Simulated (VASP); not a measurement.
**MgH4: relaxation of cell and atoms with PBE**

Crystal: MgH4.

```xyz
5
Lattice="-1.9082 1.9082 6.5888 1.9082 -1.9082 6.5888 1.9082 1.9082 -6.5888" Properties=species:S:1:pos:R:3 pbc="T T T"
Mg    0.0000    0.0000    0.0000
H     0.0000    0.0000    1.8444
H     0.0000    0.0000   11.3332
H     0.0000    1.9082    0.0000
H     1.9082    0.0000    0.0000
```

This cell differs from its parent crystal: atoms taken out.

| Item | Value |
| --- | --- |
| Program | VASP 6.6.1 |
| Task | relaxation of cell and atoms |
| Functional | PBE |
| Potentials or basis | VASP PAW PBE potentials, release 64 (Mg, H) |
| Cutoff | 600 eV |
| k mesh | 12 × 12 × 12 |
| Occupations | gaussian, width 0.1 eV |
| Spin | no spin polarisation |
| Dipole correction | no |
| Further INCAR settings | ALGO = Normal; EDIFF = 1e-06; IBRION = 2; EDIFFG = -0.025; NSW = 90; ISIF = 3 |

The relaxed volume is 19.14 Å³/atom. The relaxed cell is a = 7.110 Å, b = 7.110 Å, c = 7.110 Å, α = 148.88°, β = 148.88°, γ = 44.59° and the space group after relaxing (to 0.1 Å) is I4/mmm (No. 139). The energy gained by relaxing is 0.1 meV/atom and the ionic steps are 2. The pressure after relaxing is -0.1 GPa. The largest force after relaxing is 0.009 eV/Å and the band gap on the k mesh is zero (bands 3 and 4 overlap by 0.76 eV).

Forces on the atoms (eV/Å):
```
Mg   0.000  0.000  0.000
H    0.000  0.000  0.009
H    0.000  0.000 -0.009
H    0.000  0.000  0.000
H    0.000  0.000  0.000
```

Stress tensor (GPa, compression positive):
```
-0.06  0.00  0.00
 0.00 -0.06  0.00
 0.00  0.00 -0.17
```

The path:
```tsv
step	energy change (eV)	largest force (eV/Å)	pressure (GPa)	volume (Å³)
1	0.0000	0.0081	-0.15	95.96
2	-0.0003	0.0085	-0.10	95.71
```

Final structure:
```
CELL_PARAMETERS angstrom
-1.90719 1.90719 6.57856
1.90719 -1.90719 6.57856
1.90719 1.90719 -6.57856
ATOMIC_POSITIONS crystal
Mg 0.00000 0.00000 0.00000
H 0.13994 0.13994 0.00000
H 0.86006 0.86006 0.00000
H 0.50000 0.00000 0.50000
H 0.00000 0.50000 0.50000
```

Levels at points of the mesh, in eV from the Fermi level:
| k point | band 1 | band 2 | band 3 | band 4 | band 5 | band 6 | band 7 |
| --- | --- | --- | --- | --- | --- | --- | --- |
| (0.00, 0.00, 0.00) | -4.48 | -0.82 | 0.32 | 0.54 | 7.67 | 8.13 | 8.13 |
| (0.50, 0.00, 0.00) | -2.96 | -1.81 | -0.54 | 0.83 | 6.47 | 7.96 | 9.33 |
| (0.50, 0.50, 0.00) | -1.37 | -1.36 | -0.88 | -0.14 | 6.14 | 6.77 | 7.62 |
| (0.50, 0.50, 0.50) | -4.44 | -1.22 | 0.54 | 0.79 | 7.79 | 8.07 | 8.07 |

It took 13 min on 1 thread of Intel Xeon 8259CL, with other jobs on the host, peak memory 0.59 GiB.

Caveat: the cell differs from its parent crystal (atoms taken out).
